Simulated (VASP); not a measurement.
# MoH3 (P6mm) in VASP: relaxation of cell and atoms with PBE

Aim: the relaxation of cell and atoms of MoH3 with PBE.

Program: VASP 6.6.1. These are calculated values, not measurements. Logs are shortened: lines on timing, memory, paths and dates and some standing lists are left out, and cuts for length are marked.

### Step 1. The cell of the first run

The structure is hexagonal, space group P6mm (No. 183). Conventional cell: a = 3.527 Å, b = 3.527 Å, c = 4.638 Å, α = 90.00°, β = 90.00°, γ = 120.00°. H (site symmetry 6mm) has 1 Mo at 1.65 Å within 2.2 Å. Within 2.7 Å of H (site symmetry 3m) lie 6 H at 2.04 to 2.58 Å and 3 Mo at 2.47 Å. Mo (site symmetry 6mm) has 1 H at 1.65 Å within 2.2 Å.

The cell was generated, and may not be a known phase.

### Step 2. Relaxation of cell and atoms, PBE

Input file INCAR:

```
PREC     = Accurate       # precision mode
ENCUT    = 500            # plane-wave cutoff, eV
EDIFF    = 1E-7           # SCF threshold, eV
ISMEAR   = 0              # smearing method
SIGMA    = 0.15           # smearing width, eV
LREAL    = False          # projectors in reciprocal space
LASPH    = True           # aspherical terms in the spheres
NELM     = 120            # most SCF steps
ALGO     = Normal         # electronic algorithm
ISIF     = 3              # what is computed and relaxed
LWAVE    = False          # write WAVECAR
LCHARG   = False          # write CHGCAR
GGA      = PE             # functional
IBRION   = 2              # ionic algorithm
NSW      = 36             # ionic steps
EDIFFG   = -0.08          # ionic threshold
GGA_COMPAT= False        
NELMIN   = 4
```

Input file KPOINTS:

```
regular mesh
0
Gamma
  5 5 3
```

Input file POSCAR:

```
MoH3
1.0
    3.5271951700      0.0000000000      0.0000000000
   -1.7635975800      3.0546406200      0.0000000000
    0.0000000000      0.0000000000      4.6381293100
H Mo
3 1
Direct
    0.0000000000      0.0000000000      0.8649379600
    0.3333333300      0.6666666700      0.5224547700
    0.6666666700      0.3333333300      0.5224547700
    0.0000000000      0.0000000000      0.2202340200
```

Potentials or basis: VASP PAW PBE potentials, release 64 (H, Mo_sv).

The run is started by

```
cat potpaw_PBE.64/H/POTCAR potpaw_PBE.64/Mo_sv/POTCAR > POTCAR
mpirun -np 1 vasp_std > vasp.out
```

OUTCAR:

```text
PREC = Accurate
   ENCUT = 500
   EDIFF = 1E-7
   ISMEAR = 0
   LREAL = False
   LASPH = True
   NELM = 120
   ISIF = 3
   GGA = PE
   IBRION = 2
   NSW = 36
   EDIFFG = -0.08
   NELMIN = 4

 ion  position               nearest neighbor table
   1  0.000  0.000  0.865-   4 1.65
   2  0.333  0.667  0.522-
   3  0.667  0.333  0.522-
   4  0.000  0.000  0.220-   1 1.65

  LATTYP: Found a hexagonal cell.
 ALAT       =     3.5271951700
 C/A-ratio  =     1.3149624805

  Lattice vectors:

 A1 = (   3.5271951700,   0.0000000000,   0.0000000000)
 A2 = (  -1.7635975800,   3.0546406200,   0.0000000000)
 A3 = (   0.0000000000,   0.0000000000,   4.6381293100)

Analysis of symmetry for initial positions (statically):
=====================================================================
 Subroutine PRICEL returns:
 Original cell was already a primitive cell.

 Routine SETGRP: Setting up the symmetry group for a
 hexagonal supercell.

 Subroutine GETGRP returns: Found 12 space group operations
 (whereof 12 operations were pure point group operations)
 out of a pool of 24 trial point group operations.

The static configuration has the point symmetry C_6v.

Analysis of symmetry for dynamics (positions and initial velocities):
=====================================================================
 Subroutine PRICEL returns:
 Original cell was already a primitive cell.

 Routine SETGRP: Setting up the symmetry group for a
 hexagonal supercell.

 Subroutine GETGRP returns: Found 12 space group operations
 (whereof 12 operations were pure point group operations)
 out of a pool of 24 trial point group operations.

The dynamic configuration has the point symmetry C_6v.

 Subroutine INISYM returns: Found 12 space group operations
 (whereof 12 operations are pure point group operations),
 and found     1 'primitive' translations

----------------------------------------------------------------------------------------

                                     Primitive cell

  volume of cell :      49.9727

  direct lattice vectors                    reciprocal lattice vectors
     3.527195170  0.000000000  0.000000000     0.283511388  0.163685376  0.000000000
    -1.763597580  3.054640620  0.000000000     0.000000000  0.327370753  0.000000000
     0.000000000  0.000000000  4.638129310     0.000000000  0.000000000  0.215604166

  length of vectors
     3.527195170  3.527195166  4.638129310     0.327370753  0.327370753  0.215604166

  position of ions in fractional coordinates (direct lattice)
     0.000000000  0.000000000  0.864937960
     0.333333330  0.666666670  0.522454770
     0.666666670  0.333333330  0.522454770
     0.000000000  0.000000000  0.220234020

  ion indices of the primitive-cell ions
   primitive index   ion index
                 1           1
                 2           2
                 3           3
                 4           4

----------------------------------------------------------------------------------------

 KPOINTS: regular mesh

Automatic generation of k-mesh.
 Grid dimensions read from file:
 generate k-points for:    5    5    3

 Generating k-lattice:

  Cartesian coordinates                     Fractional coordinates (reciprocal lattice)
     0.056702278  0.032737075  0.000000000     0.200000000 -0.000000000  0.000000000
     0.000000000  0.065474151  0.000000000     0.000000000  0.200000000  0.000000000
     0.000000000  0.000000000  0.071868055     0.000000000  0.000000000  0.333333333

  Length of vectors
     0.065474151  0.065474151  0.071868055

  Shift w.r.t. Gamma in fractional coordinates (k-lattice)
     0.000000000  0.000000000  0.000000000

 Subroutine IBZKPT returns following result:
 ===========================================

 Found     10 irreducible k-points:

 Following reciprocal coordinates:
            Coordinates               Weight
  0.000000  0.000000  0.000000      1.000000
  0.200000 -0.000000  0.000000      6.000000
  0.400000  0.000000  0.000000      6.000000
  0.200000  0.200000  0.000000      6.000000
  0.400000  0.200000  0.000000      6.000000
  0.000000  0.000000  0.333333      2.000000
  0.200000 -0.000000  0.333333     12.000000
  0.400000  0.000000  0.333333     12.000000
  0.200000  0.200000  0.333333     12.000000
  0.400000  0.200000  0.333333     12.000000
   k-points           NKPTS =     10   k-points in BZ     NKDIM =     10   number of bands    NBANDS=     12
   number of dos      NEDOS =    301   number of ions     NIONS =      4
   total plane-waves  NPLWV =  28224
   dimension x,y,z NGX =    28 NGY =   28 NGZ =   36
   dimension x,y,z NGXF=    56 NGYF=   56 NGZF=   72
   ions per type =               3   1
   NGX,Y,Z   is equivalent  to a cutoff of  13.20, 13.20, 12.90 a.u.
   NGXF,Y,Z  is equivalent  to a cutoff of  26.39, 26.39, 25.81 a.u.
 SYSTEM =  unknown system
   PREC   = accura    normal or accurate (medium, high low for compatibility)
   ISTART =      0    job   : 0-new  1-cont  2-samecut
   ICHARG =      2    charge: 1-file 2-atom 10-const
   ISPIN  =      1    spin polarized calculation?
   LNONCOLLINEAR =      F non collinear calculations
   LSORBIT =      F    spin-orbit coupling
   LASPH  =      T    aspherical Exc in radial PAW
   ENCUT  =  500.0 eV  36.75 Ry    6.06 a.u.   6.43  6.43  8.46*2*pi/ulx,y,z
   NELM   =    120;   NELMIN=  4; NELMDL= -5     # of ELM steps
   EDIFF  = 0.1E-06   stopping-criterion for ELM
   LREAL  =      F    real-space projection
   EDIFFG = -.8E-01   stopping-criterion for IOM
   NSW    =     36    number of steps for IOM
   IBRION =      2    ionic relax: 0-MD 1-quasi-New 2-CG
   NFREE  =      1    steps in history (QN), initial steepest desc. (CG)
   ISIF   =      3    stress and relaxation
   ISYM   =      2    0-nonsym 1-usesym 2-fastsym
   POTIM  = 0.5000    time-step for ionic-motion
   TEBEG  =    0.0;   TEEND  =   0.0 temperature during run
   PSTRESS=    0.0 pullay stress
   NELECT =      17.0000    total number of electrons
   NUPDOWN=      -1.0000    fix difference up-down
   EMIN   =  10.00;   EMAX   =-10.00  energy-range for DOS
   EFERMI =   0.00;   METHOD = LEGACY
   ISMEAR =     0;   SIGMA  =   0.15  broadening in eV -4-tet -1-fermi 0-gaus
   EFERMI_NEDOS =   21; number of points for ismear=-14 and -15
   IALGO  =     38    algorithm
   IMIX   =      4    mixing-type and parameters
     AMIX     =   0.40;   BMIX     =  1.00
     AMIX_MAG =   1.60;   BMIX_MAG =  1.00
  volume/ion in A,a.u.               =      12.49        84.31
  Fermi-wavevector in a.u.,A,eV,Ry     =   1.142827  2.159629 17.769923  1.306052
  Thomas-Fermi vector in A             =   2.279523
   LORBIT       =      0    0 simple, 1 ext, 2 COOP (PROOUT), +10 PAW based schemes
   GGA     = PE    functional components
   LHFCALC =     F    Hartree Fock is set to
   AEXX    =    0.0000 exact exchange contribution
   IVDW    =     0    specifies the selected vdW correction
   LEPSILON=     F    determine dielectric tensor
   LRPA    =     F    only Hartree local field effects (RPA)
 conjugate gradient relaxation of ions
 non-spin polarized calculation
 Gauss-broadening in eV      SIGMA  =   0.15
  energy-cutoff  :      500.00
  volume of cell :       49.97
 maximum number of plane-waves:      1291
 NGX is ok and might be reduce to    28

--------------------------------------- Ionic step        1  -------------------------------------------

 number of electron      16.9999997 magnetization

 Free energy of the ion-electron system (eV)
  ---------------------------------------------------
  ext. energy  EPLUGINS =         0.00000000
  ---------------------------------------------------
  free energy    TOTEN  =       -15.77916691 eV

  energy without entropy =      -15.73077437  energy(sigma->0) =      -15.75497064

 E-fermi :   1.9210     XC(G=0):  -9.0147

 val. band max:        1.8756495345   @ k =   0.4000   0.0000   0.3333
 cond. band min:       1.9379876039   @ k =   0.2000   0.2000   0.0000
 fundamental gap:      0.0623380694
 Fermi energy:         1.9209522762

 k-point     1 :       0.0000    0.0000    0.0000
  band No.  band energies     occupation
      1     -59.4251      2.00000
      2     -33.4474      2.00000
      3     -33.3876      2.00000
      4     -33.3876      2.00000
      5      -5.2195      2.00000
      6      -1.5140      2.00000
      7       1.5037      1.99992
      8       1.5037      1.99992
      9       1.6995      1.96321
     10       2.4527      0.00000
     11       2.4527      0.00000
     12       4.6238      0.00000
[... 240 lines left out ...]
  FREE ENERGIE OF THE ION-ELECTRON SYSTEM (eV)
  ---------------------------------------------------
  free  energy   TOTEN  =       -19.2570942963 eV

  energy  without entropy=      -19.2207473361  energy(sigma->0) =      -19.23892082

[... ionic steps 4 to 10 ...]

--------------------------------------- Ionic step       11  -------------------------------------------

 number of electron      17.0000001 magnetization

------------------------ aborting loop because EDIFF is reached ----------------------------------------

  FORCE on cell =-STRESS in cart. coord.  units (eV):
  Direction    XX          YY          ZZ          XY          YZ          ZX
  --------------------------------------------------------------------------------------
  -------------------------------------------------------------------------------------
  Total        0.0648481      0.0648481      0.2397605      0.0000000      0.0000000      0.0000000
  in kB        3.4369582      3.4369581     12.7073462      0.0000000      0.0000000      0.0000000
  external PRESSURE =       6.5270875 kB  Pullay stress =       0.0000000 kB
[... 61 lines left out ...]
  energy  without entropy=      -19.8813605503  energy(sigma->0) =      -19.89249780

--------------------------------------- Ionic step       13  -------------------------------------------

 number of electron      17.0000001 magnetization

 Free energy of the ion-electron system (eV)
  ---------------------------------------------------
  ext. energy  EPLUGINS =         0.00000000
  ---------------------------------------------------
  free energy    TOTEN  =       -19.90545864 eV

  energy without entropy =      -19.88319867  energy(sigma->0) =      -19.89432865

 E-fermi :   5.8331     XC(G=0): -10.9839

 val. band max:        5.7484800095   @ k =   0.2000   0.2000   0.3333
 cond. band min:       5.8584822464   @ k =   0.2000  -0.0000   0.0000
 fundamental gap:      0.1100022369
 Fermi energy:         5.8330601925

 k-point     1 :       0.0000    0.0000    0.0000
  band No.  band energies     occupation
      1     -55.2105      2.00000
      2     -29.2466      2.00000
      3     -29.1259      2.00000
      4     -29.1259      2.00000
      5      -4.3343      2.00000
      6      -0.4494      2.00000
      7       4.4269      2.00000
      8       4.4269      2.00000
      9       7.1530      0.00000
     10       7.1530      0.00000
     11       7.4008      0.00000
     12      10.3539      0.00000
[... 164 lines left out ...]
  FREE ENERGIE OF THE ION-ELECTRON SYSTEM (eV)
  ---------------------------------------------------
  free  energy   TOTEN  =       -19.9054586367 eV

  energy  without entropy=      -19.8831986661  energy(sigma->0) =      -19.89432865

 reached required accuracy - stopping structural energy minimisation
```

It took 1.8 min on 1 thread of Intel Xeon 8481C, shared host; peak memory 0.18 GiB.

Results:

* Free energy: -19.9055 eV
* Relaxed volume: 7.63 Å³/atom
* Relaxed cell: a = 3.127 Å, b = 3.127 Å, c = 3.603 Å, α = 90.00°, β = 90.00°, γ = 120.00°
* Space group after relaxing (to 0.1 Å): P6mm (No. 183)
* Energy gained by relaxing: 1031.6 meV/atom
* Ionic steps: 13
* Pressure after relaxing: -0.1 GPa
* Largest force after relaxing: 0.077 eV/Å
* Band gap on the k mesh: zero (an odd number of electrons rules out a gap without spin polarisation)

Forces in eV/Å, atoms in the order of the input:
```
H    0.000  0.000  0.077
H    0.000  0.000 -0.068
H    0.000  0.000 -0.068
Mo   0.000  0.000  0.059
```

Stress tensor (GPa, compression positive):
```
 0.27  0.00  0.00
 0.00  0.27  0.00
 0.00  0.00 -0.80
```

Step by step:
| step | energy change (eV) | largest force (eV/Å) | pressure (GPa) | volume (Å³) |
| --- | --- | --- | --- | --- |
| 1 | 0.0000 | 3.8834 | -23.03 | 49.97 |
| 2 | -2.7002 | 2.1325 | -22.02 | 38.04 |
| 3 | -3.4779 | 0.4370 | -1.99 | 31.37 |
| 4 | -3.6759 | 0.8261 | 2.34 | 30.24 |
| 5 | -3.7372 | 1.4490 | 6.21 | 29.44 |
| 6 | -3.9060 | 1.4564 | 3.61 | 29.68 |
| 7 | -4.0782 | 0.8767 | 1.34 | 30.19 |
| 8 | -4.0994 | 0.7457 | 0.93 | 30.01 |
| 9 | -4.1167 | 0.3504 | 0.75 | 30.08 |
| 10 | -4.1175 | 0.2259 | 0.75 | 30.10 |
| 11 | -4.1230 | 0.0996 | 0.65 | 30.23 |
| 12 | -4.1245 | 0.1325 | 0.61 | 30.34 |
| 13 | -4.1263 | 0.0773 | -0.09 | 30.51 |

Final structure:
```yaml
crystal:
  lattice:
    - [3.12696, 0.00000, 0.00000]
    - [-1.56348, 2.70802, 0.00000]
    - [0.00000, 0.00000, 3.60343]
  atoms:
    - { symbol: H, position: [0.00000, 0.00000, 0.84790] }
    - { symbol: H, position: [0.33333, 0.66667, 0.46565] }
    - { symbol: H, position: [0.66667, 0.33333, 0.46565] }
    - { symbol: Mo, position: [0.00000, 0.00000, 0.35089] }
```

Levels at points of the mesh, in eV from the Fermi level:
```csv
k point,band 4,band 5,band 6,band 7,band 8,band 9,band 10,band 11,band 12
"(0.00, 0.00, 0.00)",-34.96,-10.17,-6.28,-1.41,-1.41,1.32,1.32,1.57,4.52
```

Caveat: the k points lie up to 0.58 Å⁻¹ apart in the final cell, too coarse for converged energies and pressures of a metal; the volume moved by over 15 % at a fixed basis, so the end points are rough; an odd number of electrons without spin polarisation forces a metal; a magnetic or distorted state may lie lower; the relaxation stopped at a loose force limit of 0.08 eV/Å, so its end isn't a converged minimum.

The gap in the log of VASP goes by the Fermi energy; the results here count the filled bands.